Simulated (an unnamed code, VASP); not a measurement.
# Bi in VASP and in the unnamed code

File POSCAR:

```
Bi
1.0
    0.0000000000      3.5693820474      3.5693820474
    3.5693820474      0.0000000000      3.5693820474
    3.5693820474      3.5693820474      0.0000000000
Bi
2
Direct
    0.1250000000      0.1250000000      0.1250000000
    0.8750000000      0.8750000000      0.8750000000
```

The input INCAR.step1:

```
PREC = Accurate ; ENCUT = 550
ISMEAR = -1 ; SIGMA = 0.1
LREAL = F ; LASPH = T
NELM = 120 ; NBANDS = 22
GGA = PE ; ALGO = Normal
EDIFF = 1E-5 ; LWAVE = T
LCHARG = F ; GGA_COMPAT = F
```

INCAR.step2

```
PREC = Accurate ; ENCUT = 550
EDIFF = 1E-6 ; ISMEAR = -1
SIGMA = 0.1 ; LREAL = F
LASPH = T ; NELM = 120
ALGO = Normal ; ISIF = 2
LWAVE = F ; LCHARG = F
METAGGA = R2SCAN ; LMIXTAU = T
NBANDS = 22 ; ISTART = 1
GGA_COMPAT = F
```

The input KPOINTS:

```
regular mesh
0
Gamma
  9 9 9
```

Input for the unnamed code:

```yaml
crystal:
  lattice:
    - [0.0, 3.5693820474, 3.5693820474]
    - [3.5693820474, 0.0, 3.5693820474]
    - [3.5693820474, 3.5693820474, 0.0]
  atoms:
    - { symbol: Bi, position: [0.125, 0.125, 0.125] }
    - { symbol: Bi, position: [0.875, 0.875, 0.875] }
hamiltonian:
  xc: r2scan
  pseudopotentials:
    kind: paw
    paw:
      Bi: "pseudopotentials/Bi.paw"
basis:
  ecutwfc: 500
  fft_grid_basis: typed
kpoints:
  mp_grid: { grid: [9, 9, 9], shift: [0, 0, 0] }
magnetization:
  spin_polarized: false
scf:
  occupations: { method: fermi_dirac, width: 0.1 }
  lower_state_search: "off"
output:
  stress: true
```

Alike in both runs: task single point; functional r2SCAN; k mesh 9 × 9 × 9; occupations fermi-dirac, width 0.1 eV; no spin polarisation.

|  | VASP | unnamed code |
| --- | --- | --- |
| version | VASP 6.6.1 | unnamed code |
| potentials or method | VASP PAW PBE potentials, release 64 (Bi_d) | plane waves (500 eV) with PAW, scalar-relativistic |
| plane-wave cutoff (eV) | 550 | 500 |
| valence electrons in the cell | 30 | 30 |

|  | VASP | unnamed code | unnamed code less VASP |
| --- | --- | --- | --- |
| pressure (GPa) | 1.4 | 1.4 | +0.04 |

VASP's potentials were made for PBE, not for r2SCAN.

Spin-orbit coupling is off throughout.

Cost of the runs:

|  | VASP | unnamed code |
| --- | --- | --- |
| wall time | not given | 12 s |
| run on | 1 core | 1 thread |
| processor | Intel Xeon 6975P-C (Granite Rapids) | Intel Xeon Platinum 8259CL (Skylake/Cascade Lake) |
| launch command | `mpirun -np 1 vasp_std > vasp.out` | `dft run input.yaml --threads 1 --pin off --max-ram 3584MiB --backend cpu --events-out ev --progress --plain --runs-dir out` |

Each time is that of a single run on a shared host, so it is rough. A run may also have computed things that aren't shown. The unnamed code was a development build. These times show the scale of the cost.
